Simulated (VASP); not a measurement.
Here is a VASP 6.6.1 calculation.

Contents of INCAR:

```
PREC     = Accurate       # precision mode
ENCUT    = 500            # plane-wave cutoff, eV
EDIFF    = 1E-6           # SCF threshold, eV
ISMEAR   = 0              # smearing method
SIGMA    = 0.2            # smearing width, eV
LREAL    = False          # projectors in reciprocal space
LASPH    = True           # aspherical terms in the spheres
NELM     = 120            # most SCF steps
ALGO     = Normal         # electronic algorithm
ISIF     = 2              # what is computed and relaxed
LWAVE    = False          # write WAVECAR
LCHARG   = False          # write CHGCAR
GGA      = PE             # functional
NBANDS   = 41             # bands
GGA_COMPAT= False
```

KPOINTS

```
regular mesh
0
Gamma
  5 5 2
```

File POSCAR:

```
SiW2
1.0
    4.5167275878      0.0000000000      0.0000000000
   -2.2583637939      3.9116008330      0.0000000000
    0.0000000000      0.0000000000      6.6466426482
Si W
2 4
Direct
    0.0000000000      0.0000000000      0.8180623602
    0.0000000000      0.0000000000      0.1819376398
    0.3333333333      0.6666666667      0.6871225359
    0.6666666667      0.3333333333      0.6871225359
    0.6666666667      0.3333333333      0.3128774641
    0.3333333333      0.6666666667      0.3128774641
```

Potentials or basis: VASP PAW PBE potentials, release 64 (Si, W_sv).

The run is started by

```sh
$ cat potpaw_PBE.64/Si/POTCAR potpaw_PBE.64/W_sv/POTCAR > POTCAR
$ mpirun -np 1 vasp_std > vasp.out
```

Q: Estimate the band gap on the k mesh.

A: Zero (bands 32 and 33 overlap by 0.59 eV).

Q: Predict the pressure.

A: 0.5 GPa.

Q: Predict the largest force.

A: 0.060 eV/Å.

Forces on the atoms (eV/Å):
```
Si   0.000  0.000 -0.033
Si   0.000  0.000  0.033
W    0.000  0.000  0.060
W    0.000  0.000  0.060
W    0.000  0.000 -0.060
W    0.000  0.000 -0.060
```

Caveat: the k points lie up to 0.47 Å⁻¹ apart, too coarse for converged energies and pressures of a metal; spin-orbit coupling is left out, which moves the levels of the heavy elements.

Run time: the PBE single point behind this (6 atoms in its input) took 39 s (wall time) on one MPI rank of Intel Xeon 8481C. The host was shared with other jobs.
